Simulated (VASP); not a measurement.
# CdSe (I-4m2) in VASP: relaxation of the atoms with PBEsol

Aim: the relaxation of the atoms of CdSe with PBEsol.

Everything below comes from runs of VASP 6.6.1. Logs are shortened: lines on timing, memory, paths and dates and some standing lists are left out, and cuts for length are marked.

### 1 The cell of the first run

The structure is tetragonal, space group I-4m2 (No. 119). Conventional cell: a = 4.258 Å, b = 4.258 Å, c = 6.168 Å, α = 90.00°, β = 90.00°, γ = 90.00°. Within 3.5 Å of Cd (site symmetry -4m2) lie 4 Se at 2.63 Å. Se (site symmetry -4m2) has 4 Cd at 2.63 Å within 3.5 Å.

### 2 Relaxation of the atoms, PBEsol (strained cell)

INCAR

```
SYSTEM = CdSe
PREC = Accurate ; ENCUT = 450
EDIFF = 1E-7 ; ISMEAR = 0
SIGMA = 0.02 ; LREAL = .False.
LASPH = .True. ; NELM = 120
ALGO = Normal ; ISIF = 2
LWAVE = .False. ; LCHARG = .False.
GGA = PS ; IBRION = 2
NSW = 60 ; EDIFFG = -0.002
GGA_COMPAT = .False. ; NELMIN = 4
```

KPOINTS

```
regular mesh
0
Gamma
  8 8 8
  0 0 0
```

POSCAR

```
CdSe
1.0
    0.0000000000      3.0106624253      3.0841172413
    3.0106624253      0.0000000000      3.0841172413
    3.0106624253      3.0106624253      0.0000000000
Cd Se
1 1
Direct
    0.0000000000      0.0000000000      0.0000000000
    0.2500000000      0.2500000000      0.2500000000
```

Potentials or basis: VASP PAW PBE potentials, release 64 (Cd, Se).

On the command line:

```
$ cat potpaw_PBE.64/Cd/POTCAR potpaw_PBE.64/Se/POTCAR > POTCAR
$ mpirun -np 1 vasp_std > vasp.out
```

OUTCAR:

```text
SYSTEM = CdSe
   PREC = Accurate
   ENCUT = 450
   EDIFF = 1E-7
   ISMEAR = 0
   LREAL = .False.
   LASPH = .True.
   NELM = 120
   ISIF = 2
   GGA = PS
   IBRION = 2
   NSW = 60
   EDIFFG = -0.002
   NELMIN = 4

 ion  position               nearest neighbor table
   1  0.000  0.000  0.000-   2 2.63   2 2.63   2 2.63   2 2.63
   2  0.250  0.250  0.250-   1 2.63   1 2.63   1 2.63   1 2.63

  LATTYP: Found a body centered tetragonal cell.
 ALAT       =     4.2577196336
 C/A-ratio  =     1.4487178615

  Lattice vectors:

 A1 = (  -3.0106624253,   0.0000000000,   3.0841172413)
 A2 = (   3.0106624253,   0.0000000000,   3.0841172413)
 A3 = (   0.0000000000,   3.0106624253,  -3.0841172413)

Analysis of symmetry for initial positions (statically):
=====================================================================
 Subroutine PRICEL returns:
 Original cell was already a primitive cell.

 Routine SETGRP: Setting up the symmetry group for a
 body centered tetragonal supercell.

 Subroutine GETGRP returns: Found  8 space group operations
 (whereof  8 operations were pure point group operations)
 out of a pool of 16 trial point group operations.

The static configuration has the point symmetry D_2d.

Analysis of symmetry for dynamics (positions and initial velocities):
=====================================================================
 Subroutine PRICEL returns:
 Original cell was already a primitive cell.

 Routine SETGRP: Setting up the symmetry group for a
 body centered tetragonal supercell.

 Subroutine GETGRP returns: Found  8 space group operations
 (whereof  8 operations were pure point group operations)
 out of a pool of 16 trial point group operations.

The dynamic configuration has the point symmetry D_2d.

 Subroutine INISYM returns: Found  8 space group operations
 (whereof  8 operations are pure point group operations),
 and found     1 'primitive' translations

----------------------------------------------------------------------------------------

                                     Primitive cell

  volume of cell :      55.9094

  direct lattice vectors                    reciprocal lattice vectors
     0.000000000  3.010662425  3.084117241    -0.166076408  0.166076408  0.162120944
     3.010662425  0.000000000  3.084117241     0.166076408 -0.166076408  0.162120944
     3.010662425  3.010662425  0.000000000     0.166076408  0.166076408 -0.162120944

  length of vectors
     4.309973016  4.309973016  4.257719634     0.285387363  0.285387363  0.285387363

  position of ions in fractional coordinates (direct lattice)
     0.000000000  0.000000000  0.000000000
     0.250000000  0.250000000  0.250000000

  ion indices of the primitive-cell ions
   primitive index   ion index
                 1           1
                 2           2

----------------------------------------------------------------------------------------

 KPOINTS: regular mesh

Automatic generation of k-mesh.
 Grid dimensions read from file:
 generate k-points for:    8    8    8

 Generating k-lattice:

  Cartesian coordinates                     Fractional coordinates (reciprocal lattice)
    -0.020759551  0.020759551  0.020265118     0.125000000 -0.000000000  0.000000000
     0.020759551 -0.020759551  0.020265118    -0.000000000  0.125000000  0.000000000
     0.020759551  0.020759551 -0.020265118     0.000000000  0.000000000  0.125000000

  Length of vectors
     0.035673420  0.035673420  0.035673420

  Shift w.r.t. Gamma in fractional coordinates (k-lattice)
     0.000000000  0.000000000  0.000000000

 Subroutine IBZKPT returns following result:
 ===========================================

 Found     59 irreducible k-points:

 Following reciprocal coordinates:
            Coordinates               Weight
  0.000000  0.000000  0.000000      1.000000
  0.125000 -0.000000  0.000000      8.000000
  0.250000 -0.000000  0.000000      8.000000
  0.375000 -0.000000  0.000000      8.000000
  0.500000 -0.000000  0.000000      4.000000
  0.125000  0.125000  0.000000      2.000000
[... 16 lines left out ...]
  0.250000 -0.000000  0.125000     16.000000
  0.375000 -0.000000  0.125000     16.000000
 [... further k-points ...]
   k-points           NKPTS =     59   k-points in BZ     NKDIM =     59   number of bands    NBANDS=     13
   number of dos      NEDOS =    301   number of ions     NIONS =      2
   total plane-waves  NPLWV =  27000
   dimension x,y,z NGX =    30 NGY =   30 NGZ =   30
   dimension x,y,z NGXF=    60 NGYF=   60 NGZF=   60
   ions per type =               1   1
   NGX,Y,Z   is equivalent  to a cutoff of  11.57, 11.57, 11.71 a.u.
   NGXF,Y,Z  is equivalent  to a cutoff of  23.14, 23.14, 23.43 a.u.
 SYSTEM =  CdSe
   PREC   = accura    normal or accurate (medium, high low for compatibility)
   ISTART =      0    job   : 0-new  1-cont  2-samecut
   ICHARG =      2    charge: 1-file 2-atom 10-const
   ISPIN  =      1    spin polarized calculation?
   LNONCOLLINEAR =      F non collinear calculations
   LSORBIT =      F    spin-orbit coupling
   LASPH  =      T    aspherical Exc in radial PAW
   ENCUT  =  450.0 eV  33.07 Ry    5.75 a.u.   7.45  7.45  7.36*2*pi/ulx,y,z
   NELM   =    120;   NELMIN=  4; NELMDL= -5     # of ELM steps
   EDIFF  = 0.1E-06   stopping-criterion for ELM
   LREAL  =      F    real-space projection
   EDIFFG = -.2E-02   stopping-criterion for IOM
   NSW    =     60    number of steps for IOM
   IBRION =      2    ionic relax: 0-MD 1-quasi-New 2-CG
   NFREE  =      1    steps in history (QN), initial steepest desc. (CG)
   ISIF   =      2    stress and relaxation
   ISYM   =      2    0-nonsym 1-usesym 2-fastsym
   POTIM  = 0.5000    time-step for ionic-motion
   TEBEG  =    0.0;   TEEND  =   0.0 temperature during run
   PSTRESS=    0.0 pullay stress
   NELECT =      18.0000    total number of electrons
   NUPDOWN=      -1.0000    fix difference up-down
   EMIN   =  10.00;   EMAX   =-10.00  energy-range for DOS
   EFERMI =   0.00;   METHOD = LEGACY
   ISMEAR =     0;   SIGMA  =   0.02  broadening in eV -4-tet -1-fermi 0-gaus
   EFERMI_NEDOS =   21; number of points for ismear=-14 and -15
   IALGO  =     38    algorithm
   IMIX   =      4    mixing-type and parameters
     AMIX     =   0.40;   BMIX     =  1.00
     AMIX_MAG =   1.60;   BMIX_MAG =  1.00
  volume/ion in A,a.u.               =      27.95       188.65
  Fermi-wavevector in a.u.,A,eV,Ry     =   1.122029  2.120327 17.129036  1.258949
  Thomas-Fermi vector in A             =   2.258686
   LORBIT       =      0    0 simple, 1 ext, 2 COOP (PROOUT), +10 PAW based schemes
   GGA     = PS    functional components
   LHFCALC =     F    Hartree Fock is set to
   AEXX    =    0.0000 exact exchange contribution
   IVDW    =     0    specifies the selected vdW correction
   LEPSILON=     F    determine dielectric tensor
   LRPA    =     F    only Hartree local field effects (RPA)
 conjugate gradient relaxation of ions
 non-spin polarized calculation
 Gauss-broadening in eV      SIGMA  =   0.02
  energy-cutoff  :      450.00
  volume of cell :       55.91
 maximum number of plane-waves:      1243
 NGX is ok and might be reduce to    30

 number of electron      18.0000009 magnetization

 Free energy of the ion-electron system (eV)
  ---------------------------------------------------
  ext. energy  EPLUGINS =         0.00000000
  ---------------------------------------------------
  free energy    TOTEN  =        -6.17431903 eV

  energy without entropy =       -6.17431903  energy(sigma->0) =       -6.17431903

 E-fermi :   0.9755     XC(G=0):  -9.1278

 val. band max:        0.8875871125   @ k =   0.0000   0.0000   0.0000
 cond. band min:       1.3540928910   @ k =   0.0000   0.0000   0.0000
 fundamental gap:      0.4665057785
 Fermi energy:         0.9754663571

 k-point     1 :       0.0000    0.0000    0.0000
  band No.  band energies     occupation
      1     -11.7967      2.00000
      2      -7.0806      2.00000
      3      -7.0693      2.00000
      4      -7.0693      2.00000
      5      -6.6893      2.00000
      6      -6.6819      2.00000
      7       0.8071      2.00000
      8       0.8876      2.00000
      9       0.8876      2.00000
     10       1.3541      0.00000
     11       6.7176      0.00000
     12       6.7176      0.00000
     13       6.7209      0.00000

 k-point     2 :       0.1250   -0.0000    0.0000
  band No.  band energies     occupation
      1     -11.7412      2.00000
      2      -7.0599      2.00000
      3      -7.0515      2.00000
      4      -7.0251      2.00000
      5      -6.6895      2.00000
      6      -6.6836      2.00000
      7      -0.3961      2.00000
      8       0.7007      2.00000
      9       0.7633      2.00000
     10       2.3907      0.00000
     11       6.4912      0.00000
     12       6.9234      0.00000
     13       6.9324      0.00000

 k-point     3 :       0.2500   -0.0000    0.0000
  band No.  band energies     occupation
      1     -11.6054      2.00000
      2      -7.0212      2.00000
      3      -7.0121      2.00000
      4      -6.8627      2.00000
      5      -6.6838      2.00000
      6      -6.6828      2.00000
      7      -1.8684      2.00000
      8       0.4062      2.00000
      9       0.4898      2.00000
     10       3.0730      0.00000
     11       6.7120      0.00000
     12       7.2211      0.00000
     13       7.2858      0.00000
[... 305 lines left out ...]
 k-point    23 :       0.2500   -0.0000    0.1250
  band No.  band energies     occupation
      1     -11.6124      2.00000
      2      -7.0141      2.00000
      3      -6.9972      2.00000
      4      -6.9149      2.00000
      5      -6.6966      2.00000
      6      -6.6687      2.00000
      7      -1.5007      2.00000
      8       0.1489      2.00000
      9       0.2360      2.00000
     10       3.5344      0.00000
     11       5.7666      0.00000
     12       7.4653      0.00000
     13       7.7065      0.00000

 k-point    24 :       0.3750   -0.0000    0.1250
  band No.  band energies     occupation
      1     -11.4756      2.00000
      2      -6.9825      2.00000
      3      -6.9623      2.00000
      4      -6.7446      2.00000
      5      -6.6594      2.00000
      6      -6.6048      2.00000
      7      -2.7064      2.00000
      8      -0.1539      2.00000
      9      -0.0660      2.00000
     10       3.8143      0.00000
     11       6.3628      0.00000
     12       7.4340      0.00000
     13       7.7927      0.00000

 [... further k-points ...]

------------------------ aborting loop because EDIFF is reached ----------------------------------------

  FORCE on cell =-STRESS in cart. coord.  units (eV):
  Direction    XX          YY          ZZ          XY          YZ          ZX
  --------------------------------------------------------------------------------------
  -------------------------------------------------------------------------------------
  Total        0.2315142      0.2315142      0.0808463      0.0000000     -0.0000000     -0.0000000
  in kB        6.6344238      6.6344238      2.3167862      0.0000000     -0.0000000     -0.0000000
  external PRESSURE =       5.1952113 kB  Pullay stress =       0.0000000 kB

 VOLUME and BASIS-vectors are now :
 -----------------------------------------------------------------------------
  energy-cutoff  :      450.00
  volume of cell :       55.91
      direct lattice vectors                 reciprocal lattice vectors
     0.000000000  3.010662425  3.084117241    -0.166076408  0.166076408  0.162120944
     3.010662425  0.000000000  3.084117241     0.166076408 -0.166076408  0.162120944
     3.010662425  3.010662425  0.000000000     0.166076408  0.166076408 -0.162120944

 POSITION                                       TOTAL-FORCE (eV/Angst)
 -----------------------------------------------------------------------------------
      0.00000      0.00000      0.00000         0.000000      0.000000      0.000000
      1.50533      1.50533      1.54206        -0.000000     -0.000000      0.000000
 -----------------------------------------------------------------------------------
    total drift:                               -0.000000     -0.000000      0.000000

  FREE ENERGIE OF THE ION-ELECTRON SYSTEM (eV)
  ---------------------------------------------------
  free  energy   TOTEN  =        -6.1743190318 eV

  energy  without entropy=       -6.1743190318  energy(sigma->0) =       -6.17431903

 reached required accuracy - stopping structural energy minimisation
```

Wall time 22 s (1 thread of Intel Xeon Platinum 8375C at 2.90GHz (Ice Lake), shared host); peak memory 0.19 GiB.

Results:

```
Free energy             : -6.1743 eV
Pressure after relaxing : 0.5 GPa
Band gap on the k mesh  : 0.47 eV
```

Final structure:
```
CELL_PARAMETERS angstrom
0.00000 3.01066 3.08412
3.01066 0.00000 3.08412
3.01066 3.01066 0.00000
ATOMIC_POSITIONS crystal
Cd 0.00000 0.00000 0.00000
Se 0.25000 0.25000 0.25000
```

Caveat: the cell differs from its parent crystal (strained cell); semilocal functionals underestimate gaps, and a narrow one can read as zero; the PAW data sets were made with another functional, which shifts forces and pressure a little.
